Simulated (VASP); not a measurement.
A run of VASP 6.6.1 is set up as follows.

File INCAR:

```
SYSTEM = B16HN15
PREC = Accurate ; ENCUT = 520
EDIFF = 1E-6 ; ISMEAR = 0
SIGMA = 0.01 ; LREAL = Auto
LASPH = .TRUE. ; NELM = 200
ALGO = Normal ; ISIF = 2
LWAVE = .FALSE. ; LCHARG = .FALSE.
ISPIN = 2 ; MAGMOM = 0.01 0.01 0.01 0.01 0.01 0.1 0.01 0.01 0.17 0.07 0.01 0.01 0.01 0.01 0.17 0.01 0 0.02 0 0.01 0.01 0.01 0 0.01 0.01 0.01 0.01 0 0.01 0.01 0.01 0.05
LORBIT = 11 ; NUPDOWN = 2.0
GGA = PE ; NBANDS = 88
GGA_COMPAT = .FALSE.
```

Contents of KPOINTS:

```
Automatic mesh
0
Gamma
  1 1 1
  0.25 0.25 0.25
```

File POSCAR:

```
B16HN15
1.0
   -3.6241103800      3.6241103800     -3.6241103800
    3.6241103800      3.6241103800      3.6241103800
    3.6241103800     -3.6241103800     -3.6241103800
B N H
16 15 1
Direct
    0.0027417971      0.0042367320      0.0040461840
   -0.0067464044      0.2495725681      0.7512101752
   -0.0038035152      0.4986757464      0.5001648541
   -0.0003737404      0.7494678146      0.2526809077
    0.2476107574     -0.0018246887      0.7501579972
    0.2333853938      0.2494240491      0.5104934351
    0.2480694098      0.4948196754      0.2493502544
    0.2481955899      0.7498255814      0.0014633281
    0.4869898103     -0.0268577887      0.4951067106
    0.5043908861      0.2494944621      0.2369075079
    0.4990218732      0.5009198164      0.0015291237
    0.4997446830      0.7495732834      0.7527449751
    0.7470280019      0.0004047545      0.2509969649
    0.7491090331      0.2495748196     -0.0024637534
    0.7635338108      0.5259383771      0.7715588051
    0.7478877359      0.7492230610      0.5011984568
    0.0034608016      0.0015066556      0.2546658528
   -0.0014067072      0.2495645052      0.0004383719
   -0.0048185852      0.4990611166      0.7494367710
   -0.0016339754      0.7491646861      0.5012375714
    0.2483443808     -0.0013881833     -0.0012432068
    0.2464360110      0.2495131398      0.7541457020
    0.2515858096      0.4974827671      0.5026724291
    0.2436582452      0.7406610662      0.2472495943
    0.4964190930     -0.0024477105      0.7505408354
    0.4992785676      0.5005093270      0.2496856943
    0.4987732776      0.7499419118      0.0016056990
    0.7455284971      0.0001709193      0.4999130762
    0.7526252726      0.2495456359      0.2459463539
    0.7485066747      0.5016003140      0.0026618133
    0.7526082897      0.7585040330      0.7561790074
    0.5185014063      0.2502683039      0.4422357748
```

Potentials or basis: VASP PAW PBE potentials, release 64 (B, N, H).

Launch:

```bash
$ cat potpaw_PBE.64/B/POTCAR potpaw_PBE.64/N/POTCAR potpaw_PBE.64/H/POTCAR > POTCAR
$ mpirun -np 1 vasp_std > vasp.out
```

Problem. Predict the largest force.

Solution. 0.030 eV/Å.

Problem. What does it give for the pressure?

Solution. 4.8 GPa.

Stress tensor (GPa, compression positive):
```
 6.93  0.68 -2.39
 0.68  6.99  2.31
-2.39  2.31  0.41
```

Caveat: the k points lie up to 1.23 Å⁻¹ apart, too coarse for converged energies, forces and pressures; the moment is held away from its start; the total moment is fixed, so each spin has its own Fermi level and the state may be an excited one.

The PBE single point behind this (32 atoms in its input) took 4.7 min (wall time) on one MPI rank of Intel Xeon 8481C. The host was shared with other jobs.
